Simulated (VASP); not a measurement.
# ZnO (P6_3mc) in VASP: a series of runs

The runs below take ZnO through single point, relaxation of the atoms, with PBE.

Program: VASP 6.6.1. These are calculated values, not measurements. Logs are shortened: lines on timing, memory, paths and dates and some standing lists are left out, and cuts for length are marked.

## 1. The cell of the first run

The structure is hexagonal, space group P6_3mc (No. 186). The conventional cell has a = 3.242 Å, b = 3.242 Å, c = 5.240 Å, α = 90.00°, β = 90.00°, γ = 120.00°. Zn (site symmetry 3m) has 4 O at 1.98 Å within 2.6 Å. Within 2.6 Å of O (site symmetry 3m) lie 4 Zn at 1.98 Å.

## 2. Single point, PBE, non-collinear spin, zero start, spin-orbit coupling

INCAR

```
SYSTEM = ZnO
  PREC = Accurate
  ENCUT = 600
  EDIFF = 1E-6
  ISMEAR = 0
  SIGMA = 0.01
  LREAL = .FALSE.
  LASPH = .TRUE.
  NELM = 200
  ALGO = Normal
  ISIF = 2
  LWAVE = .FALSE.
  LCHARG = .TRUE.
  MAGMOM = 0 0 0 0 0 0 0 0 0 0 0 0
  LORBIT = 11
  LSORBIT = .TRUE.
  GGA_COMPAT = .FALSE.
  LORBMOM = .TRUE.
  GGA = PE
  LVHAR = .TRUE.
  NBANDS = 50
```

KPOINTS

```
Automatic mesh
0
G
  8 8 5
  0 0 0
```

POSCAR

```
ZnO
1.0
    3.2423803862      0.0000000000      0.0000000000
   -1.6211901931      2.8079837832      0.0000000000
    0.0000000000      0.0000000000      5.2400634088
Zn O
2 2
Direct
    0.3333333333      0.6666666667      0.0016953716
    0.6666666667      0.3333333333      0.5016953716
    0.3333333333      0.6666666667      0.3804046284
    0.6666666667      0.3333333333      0.8804046284
```

Potentials or basis: VASP PAW PBE potentials, release 64 (Zn, O).

Started as:

```
$ cat potpaw_PBE.64/Zn/POTCAR potpaw_PBE.64/O/POTCAR > POTCAR
$ mpirun -np 1 vasp_ncl > vasp.out
```

OUTCAR:

```text
SYSTEM = ZnO
   PREC = Accurate
   ENCUT = 600
   EDIFF = 1E-6
   ISMEAR = 0
   LREAL = .FALSE.
   LASPH = .TRUE.
   NELM = 200
   ISIF = 2
   LORBIT = 11
   LSORBIT = .TRUE.
   GGA = PE

 ion  position               nearest neighbor table
   1  0.333  0.667  0.002-   4 1.98   4 1.98   4 1.98   3 1.98
   2  0.667  0.333  0.502-   3 1.98   3 1.98   3 1.98   4 1.98
   3  0.333  0.667  0.380-   2 1.98   2 1.98   2 1.98   1 1.98
   4  0.667  0.333  0.880-   1 1.98   1 1.98   1 1.98   2 1.98

  LATTYP: Found a hexagonal cell.
 ALAT       =     3.2423803862
 C/A-ratio  =     1.6161161815

  Lattice vectors:

 A1 = (   3.2423803862,   0.0000000000,   0.0000000000)
 A2 = (  -1.6211901931,   2.8079837832,   0.0000000000)
 A3 = (   0.0000000000,   0.0000000000,   5.2400634088)

Analysis of symmetry for initial positions (statically):
=====================================================================
 Subroutine PRICEL returns:
 Original cell was already a primitive cell.

 Routine SETGRP: Setting up the symmetry group for a
 hexagonal supercell.

 Subroutine GETGRP returns: Found 12 space group operations
 (whereof  6 operations were pure point group operations)
 out of a pool of 24 trial point group operations.

The static configuration has the point symmetry C_3v.
 The point group associated with its full space group is C_6v.

Analysis of symmetry for dynamics (positions and initial velocities):
=====================================================================
 Subroutine PRICEL returns:
 Original cell was already a primitive cell.

 Routine SETGRP: Setting up the symmetry group for a
 hexagonal supercell.

 Subroutine GETGRP returns: Found 12 space group operations
 (whereof  6 operations were pure point group operations)
 out of a pool of 24 trial point group operations.

The dynamic configuration has the point symmetry C_3v.
 The point group associated with its full space group is C_6v.

Analysis of structural, dynamic, and magnetic symmetry:
=====================================================================
 Subroutine PRICEL returns:
 Original cell was already a primitive cell.

 Routine SETGRP: Setting up the symmetry group for a
 hexagonal supercell.

 Subroutine GETGRP returns: Found 12 space group operations
 (whereof  6 operations were pure point group operations)
 out of a pool of 24 trial point group operations.

The overall configuration has the point symmetry C_3v.
 The point group associated with its full space group is C_6v.
[... 1415 lines left out ...]
 -----------------------------------------------------------------------------------
    total drift:                               -0.000000     -0.000000     -0.002693

  FREE ENERGIE OF THE ION-ELECTRON SYSTEM (eV)
  ---------------------------------------------------
  free  energy   TOTEN  =       -17.8392063597 eV

  energy  without entropy=      -17.8392063597  energy(sigma->0) =      -17.83920636

 orbital moment (x)

 # of ion     p       d       tot
 ----------------------------------------
  1         0.000   0.000   0.000
  2         0.000  -0.000  -0.000
  3         0.000   0.000   0.000
  4        -0.000   0.000  -0.000
 ----------------------------------------
            0.000  -0.000  -0.000

 orbital moment (y)

 # of ion     p       d       tot
 ----------------------------------------
  1         0.000  -0.000  -0.000
  2         0.000   0.000   0.000
  3         0.000   0.000   0.000
  4        -0.000   0.000  -0.000
 ----------------------------------------
            0.000   0.000   0.000

 orbital moment (z)

 # of ion     p       d       tot
 ----------------------------------------
  1         0.000   0.000   0.000
  2         0.000   0.000   0.000
  3         0.000   0.000   0.000
  4         0.000   0.000   0.000
 ----------------------------------------
            0.000   0.000   0.000

 Spin-Orbit-Coupling matrix elements

 Ion:    1  E_soc:     -0.0076892
 l=   1
     0.0000000    -0.0003509    -0.0003558
    -0.0003509     0.0000000    -0.0003509
    -0.0003558    -0.0003509     0.0000000
 l=   2
     0.0000000    -0.0001833     0.0000000    -0.0001833    -0.0007521
    -0.0001833     0.0000000    -0.0005616    -0.0001783    -0.0001833
     0.0000000    -0.0005616     0.0000000    -0.0005616     0.0000000
    -0.0001833    -0.0001783    -0.0005616     0.0000000    -0.0001833
    -0.0007521    -0.0001833     0.0000000    -0.0001833     0.0000000
 l=   3
     0.0000000     0.0000000     0.0000000     0.0000000     0.0000000     0.0000000     0.0000000
     0.0000000     0.0000000     0.0000000     0.0000000     0.0000000     0.0000000     0.0000000
     0.0000000     0.0000000     0.0000000     0.0000000     0.0000000     0.0000000     0.0000000
     0.0000000     0.0000000     0.0000000     0.0000000     0.0000000     0.0000000     0.0000000
[... 49 lines left out ...]
 l=   2
     0.0000000     0.0000000     0.0000000     0.0000000     0.0000000
     0.0000000     0.0000000     0.0000000     0.0000000     0.0000000
     0.0000000     0.0000000     0.0000000     0.0000000     0.0000000
     0.0000000     0.0000000     0.0000000     0.0000000     0.0000000
     0.0000000     0.0000000     0.0000000     0.0000000     0.0000000
 l=   3
     0.0000000     0.0000000     0.0000000     0.0000000     0.0000000     0.0000000     0.0000000
     0.0000000     0.0000000     0.0000000     0.0000000     0.0000000     0.0000000     0.0000000
     0.0000000     0.0000000     0.0000000     0.0000000     0.0000000     0.0000000     0.0000000
     0.0000000     0.0000000     0.0000000     0.0000000     0.0000000     0.0000000     0.0000000
     0.0000000     0.0000000     0.0000000     0.0000000     0.0000000     0.0000000     0.0000000
     0.0000000     0.0000000     0.0000000     0.0000000     0.0000000     0.0000000     0.0000000
     0.0000000     0.0000000     0.0000000     0.0000000     0.0000000     0.0000000     0.0000000

 total charge

# of ion       s       p       d       tot
------------------------------------------
    1        0.457   0.487   9.904  10.847
    2        0.457   0.487   9.904  10.847
    3        1.546   3.459   0.000   5.005
    4        1.546   3.459   0.000   5.005
--------------------------------------------------
tot          4.006   7.892  19.807  31.705

 magnetization (x)

# of ion       s       p       d       tot
------------------------------------------
    1       -0.000   0.000   0.000   0.000
    2        0.000   0.000  -0.000  -0.000
    3        0.000   0.000   0.000   0.000
    4       -0.000   0.000   0.000   0.000
--------------------------------------------------
tot         -0.000   0.000   0.000   0.000

 magnetization (y)

# of ion       s       p       d       tot
------------------------------------------
    1        0.000   0.000   0.000   0.000
    2        0.000   0.000  -0.000  -0.000
    3        0.000  -0.000   0.000  -0.000
    4        0.000   0.000   0.000   0.000
--------------------------------------------------
tot          0.000  -0.000   0.000  -0.000

 magnetization (z)

# of ion       s       p       d       tot
------------------------------------------
    1        0.000  -0.000   0.000  -0.000
    2        0.000   0.000  -0.000   0.000
    3        0.000   0.000   0.000   0.000
    4        0.000   0.000   0.000   0.000
--------------------------------------------------
tot          0.000   0.000  -0.000   0.000
```

Wall time 7.1 min (1 thread of Oxide Virtual Turin-like, shared host); peak memory 0.38 GiB.

What came out:

```
Free energy                                           : -17.8392 eV
Pressure                                              : 5.3 GPa
Net moment                                            : 0.00 μB per cell
Valence electrons inside the program's atomic spheres : Zn 10.85; O 5.00
```

Stress tensor (GPa, compression positive):
```
5.36 0.00 0.00
0.00 5.36 0.00
0.00 0.00 5.19
```

Moments on the atoms (μB; x, y, z):
```
Zn  0.00 0.00 0.00
Zn  0.00 0.00 0.00
O   0.00 0.00 0.00
O   0.00 0.00 0.00
```

Caveat: the cell stands under pressure.

## 3. Single point, PBE, non-collinear spin, zero start, spin-orbit coupling

INCAR

```
ALGO = Normal
EDIFF = 1E-6
ENCUT = 600
GGA = PE
GGA_COMPAT = False
ISIF = 2
ISMEAR = 0
LASPH = True
LCHARG = True
LORBIT = 11
LORBMOM = True
LREAL = False
LSORBIT = True
LVHAR = True
LWAVE = False
MAGMOM = 0 0 0 0 0 0 0 0 0 0 0 0
NBANDS = 50
NELM = 200
PREC = Accurate
SIGMA = 0.01
```

KPOINTS

```
k-points
0
Gamma
  8 8 5
```

POSCAR

```
ZnO
1.0
    3.2423803862      0.0000000000      0.0000000000
   -1.6211901931      2.8079837832      0.0000000000
    0.0000000000      0.0000000000      5.2400634088
Zn O
2 2
Direct
    0.3333333333      0.6666666667      0.0004774139
    0.6666666667      0.3333333333      0.5004774139
    0.3333333333      0.6666666667      0.3816225861
    0.6666666667      0.3333333333      0.8816225861
```

Potentials or basis: VASP PAW PBE potentials, release 64 (Zn, O).

Started as:

```
$ cat potpaw_PBE.64/Zn/POTCAR potpaw_PBE.64/O/POTCAR > POTCAR
$ mpirun -np 1 vasp_ncl > vasp.out
```

Wall time 6.4 min (1 thread of Oxide Virtual Turin-like, shared host); peak memory 0.38 GiB.

It converged, with:

```yaml
Free_energy: -17.8381 eV
Pressure: 5.3 GPa
Largest_force: 0.084 eV/Å
Net_moment: 0.00 μB per cell
Valence_electrons_inside_the_program's_atomic_spheres: Zn 10.85; O 5.00
```

Forces on the atoms (eV/Å):
```
Zn   0.000  0.000  0.084
Zn   0.000  0.000  0.084
O    0.000  0.000 -0.084
O    0.000  0.000 -0.084
```

Stress tensor (GPa, compression positive):
```
5.78 0.00 0.00
0.00 5.78 0.00
0.00 0.00 4.41
```

Moments on the atoms (μB; x, y, z):
```
Zn  0.00 0.00 0.00
Zn  0.00 0.00 0.00
O   0.00 0.00 0.00
O   0.00 0.00 0.00
```

Caveat: the cell stands under pressure.

## 4. Relaxation of the atoms, PBE

This run uses another cell than the first one, of 11.86 Å³/atom.

INCAR

```
SYSTEM = ZnO
PREC     = Accurate       ! precision mode
ENCUT    = 520            ! plane-wave cutoff, eV
EDIFF    = 1E-7           ! SCF threshold, eV
ISMEAR   = 0              ! smearing method
SIGMA    = 0.01           ! smearing width, eV
LREAL    = .False.        ! projectors in reciprocal space
LASPH    = .True.         ! aspherical terms in the spheres
NELM     = 120            ! most SCF steps
ALGO     = Normal         ! electronic algorithm
ISIF     = 2              ! what is computed and relaxed
LWAVE    = .False.        ! write WAVECAR
LCHARG   = .False.        ! write CHGCAR
GGA      = PE             ! functional
IBRION   = 2              ! ionic algorithm
NSW      = 80             ! ionic steps
EDIFFG   = -5E-4          ! ionic threshold
GGA_COMPAT= .False.      
NELMIN   = 4
```

KPOINTS

```
Automatic mesh
0
Gamma
  8 8 5
  0 0 0
```

POSCAR

```
ZnO
1.0
    3.2564196139      0.0000000000      0.0000000000
   -1.6282098069      2.8201421110      0.0000000000
    0.0000000000      0.0000000000      5.1675365912
Zn O
2 2
Direct
    0.3333333333      0.6666666667      0.0004774139
    0.6666666667      0.3333333333      0.5004774139
    0.3333333333      0.6666666667      0.3816225861
    0.6666666667      0.3333333333      0.8816225861
```

Potentials or basis: VASP PAW PBE potentials, release 64 (Zn, O).

Started as:

```
$ cat potpaw_PBE.64/Zn/POTCAR potpaw_PBE.64/O/POTCAR > POTCAR
$ mpirun -np 1 vasp_std > vasp.out
```

OUTCAR:

```text
SYSTEM = ZnO
   PREC = Accurate
   ENCUT = 520
   EDIFF = 1E-7
   ISMEAR = 0
   LREAL = .False.
   LASPH = .True.
   NELM = 120
   ISIF = 2
   GGA = PE
   IBRION = 2
   NSW = 80
   EDIFFG = -5E-4
   NELMIN = 4

 ion  position               nearest neighbor table
   1  0.333  0.667  0.000-   3 1.97   4 1.98   4 1.98   4 1.98
   2  0.667  0.333  0.500-   4 1.97   3 1.98   3 1.98   3 1.98
   3  0.333  0.667  0.382-   1 1.97   2 1.98   2 1.98   2 1.98
   4  0.667  0.333  0.882-   2 1.97   1 1.98   1 1.98   1 1.98

  LATTYP: Found a hexagonal cell.
 ALAT       =     3.2564196139
 C/A-ratio  =     1.5868767554

  Lattice vectors:

 A1 = (   3.2564196139,   0.0000000000,   0.0000000000)
 A2 = (  -1.6282098069,   2.8201421110,   0.0000000000)
 A3 = (   0.0000000000,   0.0000000000,   5.1675365912)

Analysis of symmetry for initial positions (statically):
=====================================================================
 Subroutine PRICEL returns:
 Original cell was already a primitive cell.

 Routine SETGRP: Setting up the symmetry group for a
 hexagonal supercell.

[... 178 lines left out ...]
  Direction    XX          YY          ZZ          XY          YZ          ZX
  --------------------------------------------------------------------------------------
  -------------------------------------------------------------------------------------
  Total        1.6214371      1.6214371      2.4896038      0.0000000      0.0000000      0.0000000
  in kB       54.7413840     54.7413840     84.0515829      0.0000000      0.0000000      0.0000000
  external PRESSURE =      64.5114503 kB  Pullay stress =       0.0000000 kB
[... 215 lines left out ...]
--------------------------------------- Ionic step        7  -------------------------------------------

 number of electron      36.0000016 magnetization

 Free energy of the ion-electron system (eV)
  ---------------------------------------------------
  ext. energy  EPLUGINS =         0.00000000
  ---------------------------------------------------
  free energy    TOTEN  =       -17.81488376 eV

  energy without entropy =      -17.81488376  energy(sigma->0) =      -17.81488376

 E-fermi :   1.3086     XC(G=0): -10.9268

 val. band max:        1.2258618312   @ k =   0.0000   0.0000   0.0000
 cond. band min:       2.0300838126   @ k =   0.0000   0.0000   0.0000
 fundamental gap:      0.8042219814
 Fermi energy:         1.3086148754

 k-point     1 :       0.0000    0.0000    0.0000
  band No.  band energies     occupation
      1     -16.8824      2.00000
      2     -16.1354      2.00000
      3      -4.4892      2.00000
      4      -4.4892      2.00000
      5      -4.3807      2.00000
      6      -4.3695      2.00000
[... 589 lines left out ...]
     21       9.8367      0.00000
     22       9.9637      0.00000

 [... further k-points ...]

------------------------ aborting loop because EDIFF is reached ----------------------------------------

  FORCE on cell =-STRESS in cart. coord.  units (eV):
  Direction    XX          YY          ZZ          XY          YZ          ZX
  --------------------------------------------------------------------------------------
  -------------------------------------------------------------------------------------
  Total        1.7355757      1.7355757      2.1961120      0.0000000      0.0000000      0.0000000
  in kB       58.5948215     58.5948215     74.1429983      0.0000000      0.0000000      0.0000000
  external PRESSURE =      63.7775471 kB  Pullay stress =       0.0000000 kB
[... 19 lines left out ...]
  FREE ENERGIE OF THE ION-ELECTRON SYSTEM (eV)
  ---------------------------------------------------
  free  energy   TOTEN  =       -17.8148837571 eV

  energy  without entropy=      -17.8148837571  energy(sigma->0) =      -17.81488376

 reached required accuracy - stopping structural energy minimisation
```

Wall time 2.2 min (1 thread of Oxide Virtual Turin-like, shared host); peak memory 0.14 GiB.

Results:

| Item | Value |
| --- | --- |
| Free energy | -17.8149 eV |
| Energy gained by relaxing | 0.3 meV/atom |
| Ionic steps | 7 |
| Pressure after relaxing | 6.4 GPa |
| Band gap on the k mesh | 0.80 eV |

Stress tensor (GPa, compression positive):
```
5.86 0.00 0.00
0.00 5.86 0.00
0.00 0.00 7.41
```

The path:
```tsv
step	energy change (eV)	largest force (eV/Å)	pressure (GPa)
1	0.0000	0.0934	6.45
2	-0.0011	0.0299	6.38
3	-0.0013	0.0041	6.39
4	-0.0013	0.0006	6.38
5	-0.0013	0.0012	6.38
6	-0.0013	0.0006	6.38
7	-0.0013	0.0002	6.38
```

Final structure:
```
CELL_PARAMETERS angstrom
3.25642 0.00000 0.00000
-1.62821 2.82014 0.00000
0.00000 0.00000 5.16754
ATOMIC_POSITIONS crystal
Zn 0.33333 0.66667 0.99918
Zn 0.66667 0.33333 0.49918
O 0.33333 0.66667 0.38292
O 0.66667 0.33333 0.88292
```

As with any semilocal functional, this PBE gap is likely too small.

## 5. Overview

| task | spin | cell | cutoff (eV) | pressure (GPa) | moment (μB) |
| --- | --- | --- | --- | --- | --- |
| single point | non-collinear, zero start, SOC | a = 3.242, b = 3.242, c = 5.240 Å, angles 90.0, 90.0, 120.0°, 4 atoms, atomic positions A | 600 | 5.3 | 0.00 |
| single point | non-collinear, zero start, SOC | a = 3.242, b = 3.242, c = 5.240 Å, angles 90.0, 90.0, 120.0°, 4 atoms, atomic positions B | 600 | 5.3 | 0.00 |
| relaxation of the atoms | off | atoms relaxed from a = 3.256, b = 3.256, c = 5.168 Å, angles 90.0, 90.0, 120.0°, 4 atoms, atomic positions B | 520 | 6.4 | - |

Alike in all rows: level PBE; potentials or basis VASP PAW PBE potentials, release 64 (Zn, O); k mesh 8 × 8 × 5; smearing gaussian 0.01 eV.

Caveats: the cell stands under pressure (at least some runs).

Absolute energies hang on the potentials; compare differences alone.
